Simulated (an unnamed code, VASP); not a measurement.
## TaN in VASP and in the unnamed code

The input INCAR:

```
ALGO = Normal ; EDIFF = 1E-6
ENCUT = 700 ; GGA = CA
GGA_COMPAT = False ; ISIF = 2
ISMEAR = 0 ; LASPH = True
LCHARG = True ; LELF = True
LREAL = False ; LVHAR = True
LWAVE = False ; NBANDS = 16
NELM = 120 ; PREC = Accurate
SIGMA = 0.15
```

File KPOINTS:

```
k-points
0
Gamma
  18 18 18
```

File POSCAR:

```
TaN
1.0
    0.0000000000      2.1162163817      2.1742693740
    2.1162163817      0.0000000000      2.1742693740
    2.1162163817      2.1162163817      0.0000000000
Ta N
1 1
Direct
    0.4978193580      0.5021806420      0.5021806420
    0.0281703825     -0.0281703825     -0.0281703825
```

Input for the unnamed code:

```yaml
crystal:
  lattice:
    - [0.0, 2.1162163817, 2.174269374]
    - [2.1162163817, 0.0, 2.174269374]
    - [2.1162163817, 2.1162163817, 0.0]
  atoms:
    - { symbol: Ta, position: [0.497819358, 0.502180642, 0.502180642] }
    - { symbol: "N", position: [0.0281703825, -0.0281703825, -0.0281703825] }
basis:
  ecutwfc: 520.0
kpoints:
  mp_grid: { grid: [18, 18, 18] }
hamiltonian:
  xc: lda
scf:
  occupations: { method: gaussian, width: 0.15 }
output:
  forces: true
  stress: true
  eigenvalues: true
```

Change from the starting cell: mode 4 frozen in at -0.122 Å, equal normal strain along x and y -0.0267.

Alike in both runs: task single point; functional LDA; k mesh 18 × 18 × 18; occupations gaussian, width 0.15 eV; no spin polarisation.

```csv
,VASP,unnamed code
version,VASP 6.6.1,unnamed code
potentials or method,"VASP PAW LDA potentials, release 64 (Ta_sv_GW, N)","scalar-relativistic, plane waves, PAW"
plane-wave cutoff (eV),700,520
valence electrons in the cell,18,18
```

|  | VASP | unnamed code | unnamed code less VASP |
| --- | --- | --- | --- |
| gap on the k mesh at the Fermi level (eV) | none | none | - |
| pressure (GPa) | 29.1 | 27.5 | -1.54 |
| traceless stress, the component that is largest in VASP (GPa) | -19.54 | -19.28 | +0.263 |
| rms of the force components (eV/Å) | 1.121 | 1.098 | -0.0224 |

LDA's correlation is that of Perdew and Zunger in VASP and of Perdew and Wang (1992) in the unnamed code. Atom by atom the forces differ by 0.022 eV/Å (rms over components). A gap of «none» marks a metal or a gap that the smearing closes.

Spin-orbit coupling is off throughout.

Time and hardware:

|  | VASP | unnamed code |
| --- | --- | --- |
| wall time | not given | 13 s |
| run on | 1 core | 1 thread |
| processor | Intel Xeon Platinum 8488C (Sapphire Rapids) | Intel Xeon 6975P-C (Granite Rapids) |
| launch command | `mpirun -np 1 vasp_std > vasp.out` | `dft run input.yaml --threads 1 --pin off --max-ram 2048MiB --backend cpu --events-out ev --progress --plain --runs-dir out` |

Each time is that of a single run on a shared host, so it is rough. A run may also have computed things that aren't shown. The unnamed code was a development build.
